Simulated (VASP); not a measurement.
# Se (P3_121) in VASP: relaxation of cell and atoms with LDA

Aim: the relaxation of cell and atoms of Se with LDA.

Everything below comes from runs of VASP 6.6.1. Logs are shortened: lines on timing, memory, paths and dates and some standing lists are left out, and cuts for length are marked.

**1. The cell of the first run**

It takes space group P3_121 (No. 152, trigonal). The conventional cell has a = 3.949 Å, b = 3.949 Å, c = 5.118 Å, α = 90.00°, β = 90.00°, γ = 120.00°. Within 3.2 Å of Se (site symmetry 2) lie 6 Se at 2.44 to 3.10 Å.

**2. Relaxation of cell and atoms, LDA**

Input file INCAR:

```
SYSTEM = Se
PREC     = Accurate       ! precision mode
ENCUT    = 600            ! plane-wave cutoff, eV
EDIFF    = 1E-7           ! SCF threshold, eV
ISMEAR   = 0              ! smearing method
SIGMA    = 0.01           ! smearing width, eV
LREAL    = .False.        ! projectors in reciprocal space
LASPH    = .True.         ! aspherical terms in the spheres
NELM     = 60             ! most SCF steps
ALGO     = Normal         ! electronic algorithm
ISIF     = 3              ! what is computed and relaxed
LWAVE    = .False.        ! write WAVECAR
LCHARG   = .False.        ! write CHGCAR
IBRION   = 2              ! ionic algorithm
NSW      = 80             ! ionic steps
EDIFFG   = -0.001         ! ionic threshold
```

Input file KPOINTS:

```
regular mesh
0
Gamma
  12 12 8
  0 0 0
```

Input file POSCAR:

```
Se
1.0
    3.9486699383      0.0000000000      0.0000000000
   -1.9743349691      3.4196484777      0.0000000000
    0.0000000000      0.0000000000      5.1180211016
Se
3
Direct
    0.2553455648      0.0000000000      0.3333333333
    0.0000000000      0.2553455648      0.6666666667
    0.7446544352      0.7446544352      0.0000000000
```

Potentials or basis: VASP PAW LDA potentials, release 64 (Se).

Started as:

```
$ cat potpaw_LDA.64/Se/POTCAR > POTCAR
$ mpirun -np 1 vasp_std > vasp.out
```

OUTCAR:

```text
SYSTEM = Se
   PREC = Accurate
   ENCUT = 600
   EDIFF = 1E-7
   ISMEAR = 0
   LREAL = .False.
   LASPH = .True.
   NELM = 60
   ISIF = 3
   IBRION = 2
   NSW = 80
   EDIFFG = -0.001

 ion  position               nearest neighbor table
   1  0.255  0.000  0.333-   3 2.44   2 2.44
   2  0.000  0.255  0.667-   3 2.44   1 2.44
   3  0.745  0.745  0.000-   2 2.44   1 2.44

  LATTYP: Found a hexagonal cell.
 ALAT       =     3.9486699383
 C/A-ratio  =     1.2961379861

  Lattice vectors:

 A1 = (   3.9486699383,   0.0000000000,   0.0000000000)
 A2 = (  -1.9743349691,   3.4196484777,   0.0000000000)
 A3 = (   0.0000000000,   0.0000000000,   5.1180211016)

Analysis of symmetry for initial positions (statically):
=====================================================================
 Subroutine PRICEL returns:
 Original cell was already a primitive cell.

 Routine SETGRP: Setting up the symmetry group for a
 hexagonal supercell.

 Subroutine GETGRP returns: Found  6 space group operations
 (whereof  2 operations were pure point group operations)
 out of a pool of 24 trial point group operations.

The static configuration has the point symmetry C_2 .
 The point group associated with its full space group is D_3 .

Analysis of symmetry for dynamics (positions and initial velocities):
=====================================================================
 Subroutine PRICEL returns:
 Original cell was already a primitive cell.

 Routine SETGRP: Setting up the symmetry group for a
 hexagonal supercell.

 Subroutine GETGRP returns: Found  6 space group operations
 (whereof  2 operations were pure point group operations)
 out of a pool of 24 trial point group operations.

The dynamic configuration has the point symmetry C_2 .
 The point group associated with its full space group is D_3 .

 Subroutine INISYM returns: Found  6 space group operations
 (whereof  2 operations are pure point group operations),
 and found     1 'primitive' translations

----------------------------------------------------------------------------------------

                                     Primitive cell

  volume of cell :      69.1090

  direct lattice vectors                    reciprocal lattice vectors
     3.948669938  0.000000000  0.000000000     0.253249832  0.146213859  0.000000000
    -1.974334969  3.419648478  0.000000000     0.000000000  0.292427718  0.000000000
     0.000000000  0.000000000  5.118021102     0.000000000  0.000000000  0.195388018

  length of vectors
     3.948669938  3.948669938  5.118021102     0.292427718  0.292427718  0.195388018

  position of ions in fractional coordinates (direct lattice)
     0.255345565  0.000000000  0.333333333
     0.000000000  0.255345565  0.666666667
     0.744654435  0.744654435  0.000000000

  ion indices of the primitive-cell ions
   primitive index   ion index
                 1           1
                 2           2
                 3           3

----------------------------------------------------------------------------------------

 KPOINTS: regular mesh

Automatic generation of k-mesh.
 Grid dimensions read from file:
 generate k-points for:   12   12    8

 Generating k-lattice:

  Cartesian coordinates                     Fractional coordinates (reciprocal lattice)
     0.021104153  0.012184488  0.000000000     0.083333333  0.000000000  0.000000000
     0.000000000  0.024368976  0.000000000     0.000000000  0.083333333  0.000000000
     0.000000000  0.000000000  0.024423502     0.000000000  0.000000000  0.125000000

  Length of vectors
     0.024368976  0.024368976  0.024423502

  Shift w.r.t. Gamma in fractional coordinates (k-lattice)
     0.000000000  0.000000000  0.000000000

 Subroutine IBZKPT returns following result:
 ===========================================

 Found    131 irreducible k-points:

 Following reciprocal coordinates:
            Coordinates               Weight
  0.000000  0.000000  0.000000      1.000000
  0.083333 -0.000000  0.000000      6.000000
  0.166667  0.000000  0.000000      6.000000
  0.250000 -0.000000  0.000000      6.000000
  0.333333 -0.000000  0.000000      6.000000
  0.416667 -0.000000  0.000000      6.000000
[... 16 lines left out ...]
  0.166667  0.000000  0.125000      6.000000
  0.000000  0.166667  0.125000      6.000000
 [... further k-points ...]
   k-points           NKPTS =    131   k-points in BZ     NKDIM =    131   number of bands    NBANDS=     13
   number of dos      NEDOS =    301   number of ions     NIONS =      3
   total plane-waves  NPLWV =  43008
   dimension x,y,z NGX =    32 NGY =   32 NGZ =   42
   dimension x,y,z NGXF=    64 NGYF=   64 NGZF=   84
   ions per type =               3
   NGX,Y,Z   is equivalent  to a cutoff of  13.47, 13.47, 13.64 a.u.
   NGXF,Y,Z  is equivalent  to a cutoff of  26.95, 26.95, 27.29 a.u.
 SYSTEM =  Se
   PREC   = accura    normal or accurate (medium, high low for compatibility)
   ISTART =      0    job   : 0-new  1-cont  2-samecut
   ICHARG =      2    charge: 1-file 2-atom 10-const
   ISPIN  =      1    spin polarized calculation?
   LNONCOLLINEAR =      F non collinear calculations
   LSORBIT =      F    spin-orbit coupling
   LASPH  =      T    aspherical Exc in radial PAW
   ENCUT  =  600.0 eV  44.10 Ry    6.64 a.u.   7.89  7.89 10.22*2*pi/ulx,y,z
   NELM   =     60;   NELMIN=  2; NELMDL= -5     # of ELM steps
   EDIFF  = 0.1E-06   stopping-criterion for ELM
   LREAL  =      F    real-space projection
   EDIFFG = -.1E-02   stopping-criterion for IOM
   NSW    =     80    number of steps for IOM
   IBRION =      2    ionic relax: 0-MD 1-quasi-New 2-CG
   NFREE  =      1    steps in history (QN), initial steepest desc. (CG)
   ISIF   =      3    stress and relaxation
   ISYM   =      2    0-nonsym 1-usesym 2-fastsym
   POTIM  = 0.5000    time-step for ionic-motion
   TEBEG  =    0.0;   TEEND  =   0.0 temperature during run
   PSTRESS=    0.0 pullay stress
   NELECT =      18.0000    total number of electrons
   NUPDOWN=      -1.0000    fix difference up-down
   EMIN   =  10.00;   EMAX   =-10.00  energy-range for DOS
   EFERMI =   0.00;   METHOD = LEGACY
   ISMEAR =     0;   SIGMA  =   0.01  broadening in eV -4-tet -1-fermi 0-gaus
   EFERMI_NEDOS =   21; number of points for ismear=-14 and -15
   IALGO  =     38    algorithm
   IMIX   =      4    mixing-type and parameters
     AMIX     =   0.40;   BMIX     =  1.00
     AMIX_MAG =   1.60;   BMIX_MAG =  1.00
  volume/ion in A,a.u.               =      23.04       155.46
  Fermi-wavevector in a.u.,A,eV,Ry     =   1.045492  1.975694 14.871907  1.093054
  Thomas-Fermi vector in A             =   2.180290
   LORBIT       =      0    0 simple, 1 ext, 2 COOP (PROOUT), +10 PAW based schemes
   GGA     = CA    functional components
   LHFCALC =     F    Hartree Fock is set to
   AEXX    =    0.0000 exact exchange contribution
   IVDW    =     0    specifies the selected vdW correction
   LEPSILON=     F    determine dielectric tensor
   LRPA    =     F    only Hartree local field effects (RPA)
 conjugate gradient relaxation of ions
 non-spin polarized calculation
 Gauss-broadening in eV      SIGMA  =   0.01
  energy-cutoff  :      600.00
  volume of cell :       69.11
 maximum number of plane-waves:      2340
   NGX = 15   NGY = 15   NGZ = 21

--------------------------------------- Ionic step        1  -------------------------------------------

 number of electron      18.0000001 magnetization

 Free energy of the ion-electron system (eV)
  ---------------------------------------------------
  ext. energy  EPLUGINS =         0.00000000
  ---------------------------------------------------
  free energy    TOTEN  =       -12.47805867 eV

  energy without entropy =      -12.47805867  energy(sigma->0) =      -12.47805867

------------------------ aborting loop because EDIFF is reached ----------------------------------------

  FORCE on cell =-STRESS in cart. coord.  units (eV):
  Direction    XX          YY          ZZ          XY          YZ          ZX
  --------------------------------------------------------------------------------------
  -------------------------------------------------------------------------------------
  Total        0.0652686      0.0652686      0.1400134      0.0000000      0.0000000     -0.0000000
  in kB        1.5131446      1.5131446      3.2459801      0.0000000      0.0000000     -0.0000000
  external PRESSURE =       2.0907564 kB  Pullay stress =       0.0000000 kB
[... 59 lines left out ...]
  energy  without entropy=      -12.4781291551  energy(sigma->0) =      -12.47812916

--------------------------------------- Ionic step        3  -------------------------------------------

 number of electron      18.0000001 magnetization

 E-fermi :   4.4794     XC(G=0):  -9.9986

 val. band max:        4.4184495090   @ k =   0.3333   0.3333   0.5000
 cond. band min:       4.6951746816   @ k =   0.3333   0.3333   0.5000
 fundamental gap:      0.2767251726
 Fermi energy:         4.4794270296

 k-point     1 :       0.0000    0.0000    0.0000
  band No.  band energies     occupation
      1     -11.9271      2.00000
      2      -7.7405      2.00000
      3      -7.7405      2.00000
      4       0.6592      2.00000
      5       0.9885      2.00000
      6       0.9885      2.00000
      7       2.4382      2.00000
      8       2.4382      2.00000
      9       3.7104      2.00000
     10       5.7284      0.00000
     11       5.7284      0.00000
     12       6.3982      0.00000
     13      10.5946      0.00000
[... 353 lines left out ...]
 k-point    24 :       0.0000    0.1667    0.1250
  band No.  band energies     occupation
      1     -11.6427      2.00000
      2      -8.5788      2.00000
      3      -6.9244      2.00000
      4      -0.4597      2.00000
      5      -0.0669      2.00000
      6       0.8252      2.00000
      7       2.8946      2.00000
      8       3.3640      2.00000
      9       3.7821      2.00000
     10       5.2864      0.00000
     11       5.5036      0.00000
     12       6.2226      0.00000
     13       9.6252      0.00000

 [... further k-points ...]

------------------------ aborting loop because EDIFF is reached ----------------------------------------

  FORCE on cell =-STRESS in cart. coord.  units (eV):
  Direction    XX          YY          ZZ          XY          YZ          ZX
  --------------------------------------------------------------------------------------
  -------------------------------------------------------------------------------------
  Total       -0.0215070     -0.0215070     -0.0008480     -0.0000000      0.0000000      0.0000000
  in kB       -0.4973808     -0.4973808     -0.0196117     -0.0000000      0.0000000      0.0000000
  external PRESSURE =      -0.3381244 kB  Pullay stress =       0.0000000 kB
[... 170 lines left out ...]
  energy  without entropy=      -12.4783087905  energy(sigma->0) =      -12.47830879

--------------------------------------- Ionic step        8  -------------------------------------------

 number of electron      18.0000001 magnetization

 Free energy of the ion-electron system (eV)
  ---------------------------------------------------
  ext. energy  EPLUGINS =         0.00000000
  ---------------------------------------------------
  free energy    TOTEN  =       -12.47830876 eV

  energy without entropy =      -12.47830876  energy(sigma->0) =      -12.47830876

 E-fermi :   4.5219     XC(G=0): -10.0131

 val. band max:        4.4557283610   @ k =   0.3333   0.3333   0.5000
 cond. band min:       4.7196081293   @ k =   0.3333   0.3333   0.5000
 fundamental gap:      0.2638797683
 Fermi energy:         4.5219326951

 k-point     1 :       0.0000    0.0000    0.0000
  band No.  band energies     occupation
      1     -11.9033      2.00000
      2      -7.7152      2.00000
      3      -7.7152      2.00000
      4       0.6993      2.00000
      5       1.0341      2.00000
      6       1.0341      2.00000
      7       2.4728      2.00000
      8       2.4728      2.00000
      9       3.7329      2.00000
     10       5.7570      0.00000
     11       5.7570      0.00000
     12       6.4338      0.00000
     13      10.6288      0.00000
[... 353 lines left out ...]
 k-point    24 :       0.0000    0.1667    0.1250
  band No.  band energies     occupation
      1     -11.6166      2.00000
      2      -8.5532      2.00000
      3      -6.8966      2.00000
      4      -0.4322      2.00000
      5      -0.0340      2.00000
      6       0.8568      2.00000
      7       2.9450      2.00000
      8       3.4072      2.00000
      9       3.8200      2.00000
     10       5.3064      0.00000
     11       5.5259      0.00000
     12       6.2446      0.00000
     13       9.6451      0.00000

 [... further k-points ...]

------------------------ aborting loop because EDIFF is reached ----------------------------------------

  FORCE on cell =-STRESS in cart. coord.  units (eV):
  Direction    XX          YY          ZZ          XY          YZ          ZX
  --------------------------------------------------------------------------------------
  -------------------------------------------------------------------------------------
  Total       -0.0020471     -0.0020471      0.0021050     -0.0000000      0.0000000      0.0000000
  in kB       -0.0474805     -0.0474805      0.0488232     -0.0000000      0.0000000      0.0000000
  external PRESSURE =      -0.0153792 kB  Pullay stress =       0.0000000 kB
[... 18 lines left out ...]
  FREE ENERGIE OF THE ION-ELECTRON SYSTEM (eV)
  ---------------------------------------------------
  free  energy   TOTEN  =       -12.4783087597 eV

  energy  without entropy=      -12.4783087597  energy(sigma->0) =      -12.47830876

 reached required accuracy - stopping structural energy minimisation
```

Wall time 5.5 min (1 thread of Intel Xeon 8481C, shared host); peak memory 0.26 GiB.

What came out:

* Free energy: -12.4783 eV
* Relaxed volume: 23.03 Å³/atom
* Relaxed cell: a = 3.944 Å, b = 3.944 Å, c = 5.127 Å, α = 90.00°, β = 90.00°, γ = 120.00°
* Space group after relaxing (to 0.1 Å): P3_121 (No. 152)
* Energy gained by relaxing: 0.1 meV/atom
* Ionic steps: 8
* Pressure after relaxing: 0.0 GPa
* Band gap on the k mesh: 0.26 eV

Step by step:
```
step  energy change (eV)  largest force (eV/Å)  pressure (GPa)  volume (Å³)
   1              0.0000                0.0340            0.21        69.11
   2             -0.0001                0.0099           -0.22        69.41
   3             -0.0002                0.0090           -0.03        69.28
   4             -0.0002                0.0075           -0.03        69.25
   5             -0.0002                0.0030           -0.01        69.15
   6             -0.0002                0.0058            0.02        68.96
   7             -0.0003                0.0003            0.00        69.08
   8             -0.0003                0.0005            0.00        69.08
```

Final structure:
```
Se
1.0
     3.94415    0.00000    0.00000
    -1.97208    3.41573    0.00000
     0.00000    0.00000    5.12731
Se
3
Direct
  0.25634 0.00000 0.33333
  0.00000 0.25634 0.66667
  0.74366 0.74366 0.00000
```

Levels at points of the mesh, in eV from the valence-band top:
```tsv
k point	band 6	band 7	band 8	band 9	band 10	band 11	band 12	band 13
(0.00, 0.00, 0.00)	-3.42	-1.98	-1.98	-0.72	1.30	1.30	1.98	6.17
(0.50, 0.00, 0.00)	-4.13	-4.03	-1.45	-1.01	1.20	1.38	3.88	4.33
(0.00, 0.00, 0.50)	-3.18	-1.52	-1.33	-1.33	0.71	0.71	0.72	5.23
(0.50, 0.00, 0.50)	-4.42	-2.77	-2.29	-0.20	1.07	2.36	2.99	5.72
```

A k mesh can miss the band edges.
